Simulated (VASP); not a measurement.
**Al2O3: single point with LDA**

Crystal: Al2O3.

```xyz
5
Lattice="2.8843 0.0000 0.0000 -1.4422 2.4979 0.0000 0.0000 0.0000 9.3368" Properties=species:S:1:pos:R:3 pbc="T T T"
Al    0.0000    0.0000    1.4004
Al    0.0000    0.0000    7.9363
O     0.0000    1.6653    2.0757
O     1.4422    0.8326    0.0000
O     0.0000    1.6653    7.2610
```

- Program: VASP 6.6.1
- Task: single point
- Functional: LDA
- Potentials or basis: VASP PAW LDA potentials, release 64 (Al, O)
- Cutoff: 600 eV
- k mesh: 12 × 12 × 4
- Occupations: gaussian, width 0.01 eV
- Spin: no spin polarisation
- Dipole correction: no
- Further INCAR settings: ALGO = Normal; EDIFF = 1e-06; NBANDS = 20

| Quantity | Value |
| --- | --- |
| Pressure | -6.6 GPa |
| Largest force | 0.502 eV/Å |
| Band gap on the k mesh | 4.75 eV (least direct gap 4.99 eV) |

Forces in eV/Å, atoms in the order of the input:
```
Al   0.000  0.000  0.020
Al   0.000  0.000 -0.020
O    0.000  0.000 -0.502
O    0.000  0.000  0.000
O    0.000  0.000  0.502
```

Stress tensor (GPa, compression positive):
```
-7.31  0.00  0.00
 0.00 -7.31  0.00
 0.00  0.00 -5.19
```

Levels at points of the mesh, in eV from the valence-band top:
```tsv
k point	band 8	band 9	band 10	band 11	band 12	band 13	band 14	band 15	band 16	band 17
(0.00, 0.00, 0.00)	-1.25	-1.25	-0.53	-0.53	-0.25	4.75	7.39	7.69	9.17	12.78
(0.50, 0.00, 0.00)	-2.23	-1.98	-1.00	-0.81	-0.56	7.64	8.64	8.85	10.77	11.96
(0.00, 0.00, 0.50)	-1.25	-1.25	-0.53	-0.53	-0.30	4.87	6.99	7.84	9.49	12.59
(0.50, 0.00, 0.50)	-2.23	-1.98	-1.00	-0.82	-0.55	7.65	8.60	8.90	10.57	12.38
```

Wall time 58 s on 1 thread of Intel Xeon 8481C, on a shared host, peak memory 0.21 GiB.

Caveat: the cell stands under tension. A k mesh can miss the band edges.
